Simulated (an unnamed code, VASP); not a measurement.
GeI in VASP and in the unnamed code

```
CELL_PARAMETERS angstrom
2.24421 -6.78040 0.00000
2.24421 6.78040 0.00000
0.00000 0.00000 5.44420
ATOMIC_POSITIONS crystal
Ge 0.00080 0.99920 0.75000
Ge 0.99920 0.00080 0.25000
I 0.62839 0.37161 0.75000
I 0.37161 0.62839 0.25000
```

Alike in both runs: functional PBE; k mesh 4 × 4 × 4; occupations gaussian, width 0.1 eV; no spin polarisation.

The unnamed code relaxed the structure, and its values are those at the end. VASP's run is a single point on that final structure, the one shown.

|  | VASP | unnamed code |
| --- | --- | --- |
| version | VASP 6.6.1 | unnamed code |
| potentials or method | VASP PAW PBE potentials, release 64 (Ge_d, I) | scalar-relativistic, plane waves, PAW |
| plane-wave cutoff (eV) | 520 | 420 |
| valence electrons in the cell | 42 | 62 |

VASP gave:

- gap on the k mesh at the Fermi level (eV): none
- pressure (GPa): -0.1
- rms of the force components (eV/Å): 0.003

Question: Estimate the unnamed code's values.

Answer: gap on the k mesh at the Fermi level (eV): none; pressure (GPa): -0.1; rms of the force components (eV/Å): 0.004.

A gap of «none» marks a metal or a gap that the smearing closes. With one functional, cell and mesh, what is left measures potentials, basis and numerics. VASP's potentials hold 42 valence electrons a cell and the unnamed code's 62, so a difference there can come from the potentials and not from the codes.

The k mesh is coarse, so the values compare programs but aren't converged. Spin-orbit coupling is off throughout.

Time and hardware:

|  | VASP | unnamed code |
| --- | --- | --- |
| wall time | not given | 114 s |
| run on | 1 core | 1 thread |
| processor | Intel Xeon 8259CL | Intel Xeon 6975P-C (Granite Rapids) |
| launch command | `mpirun -np 1 vasp_std > vasp.out` | `dft run input.yaml --threads 1 --pin off --max-ram 2560MiB --backend cpu --events-out ev --progress --plain --runs-dir out` |

Each run was timed once on a shared host, so it is rough. The unnamed code's time covers its whole relaxation, of 27 steps. The unnamed code was a development build.
